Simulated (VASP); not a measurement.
Here is a VASP 6.6.1 calculation.

The input POSCAR:

```
ZnSe
1.0
    0.0000000000      2.8324246788      2.8324246788
    2.8324246788      0.0000000000      2.8324246788
    2.8324246788      2.8324246788      0.0000000000
Zn Se
1 1
Direct
    0.0000000000      0.0000000000      0.0000000000
    0.2500000000      0.2500000000      0.2500000000
```

The input INCAR.step1:

```
SYSTEM = ZnSe
  ALGO = Normal
  EDIFF = 1E-8
  ENCUT = 500
  ISMEAR = 0
  LASPH = .TRUE.
  LCHARG = .FALSE.
  LMIXTAU = .TRUE.
  LREAL = .FALSE.
  LWAVE = .TRUE.
  METAGGA = R2SCAN
  NELM = 100
  PREC = Accurate
  SIGMA = 0.01
```

The input INCAR.step2:

```
SYSTEM = ZnSe
  ALGO = Exact
  EDIFF = 1E-8
  ENCUT = 500
  ISMEAR = 0
  ISTART = 1
  LASPH = .TRUE.
  LCHARG = .FALSE.
  LMIXTAU = .TRUE.
  LOPTICS = .TRUE.
  LREAL = .FALSE.
  LWAVE = .TRUE.
  METAGGA = R2SCAN
  NBANDS = 39
  NELM = 1
  PREC = Accurate
  SIGMA = 0.01
```

File INCAR.step3:

```
SYSTEM = ZnSe
  ALGO = EVGW0
  EDIFF = 1E-8
  ENCUT = 500
  ENCUTGW = 60
  ISMEAR = 0
  ISTART = 1
  LASPH = .TRUE.
  LCHARG = .FALSE.
  LMIXTAU = .TRUE.
  LREAL = .FALSE.
  LWAVE = .FALSE.
  METAGGA = R2SCAN
  NBANDS = 39
  NBANDSGW = 17
  NELMGW = 1
  NOMEGA = 48
  PREC = Accurate
  PRECFOCK = Fast
  SIGMA = 0.01
```

File KPOINTS:

```
k-points
0
G
  4 4 4
  0 0 0
```

Potentials or basis: VASP PAW PBE potentials, release 64 (Zn_GW, Se_GW).

Launch:

```bash
$ cat potpaw_PBE.64/Zn_GW/POTCAR potpaw_PBE.64/Se_GW/POTCAR > POTCAR
$ cp INCAR.step1 INCAR
$ mpirun -np 1 vasp_std > vasp.out
$ cp INCAR.step2 INCAR
$ mpirun -np 1 vasp_std > vasp.out
$ cp INCAR.step3 INCAR
$ mpirun -np 1 vasp_std > vasp.out
```

(1) Predict the quasiparticle gap.

(2) What does it give for the least direct quasiparticle gap?

(3) Estimate the band gap on the k mesh, mean-field level.

Answers

(1) 2.74 eV.

(2) 2.74 eV.

(3) 1.84 eV, direct.

Caveat: the k points lie up to 0.48 Å⁻¹ apart; bands, screening cutoff and mesh are small and nothing is extrapolated, so the quasiparticle values aren't converged.

The VASP run behind this (2 atoms in its input) took 8.5 min of wall time on one MPI rank of Intel Xeon 8259CL. The host was shared, so the time is rough.
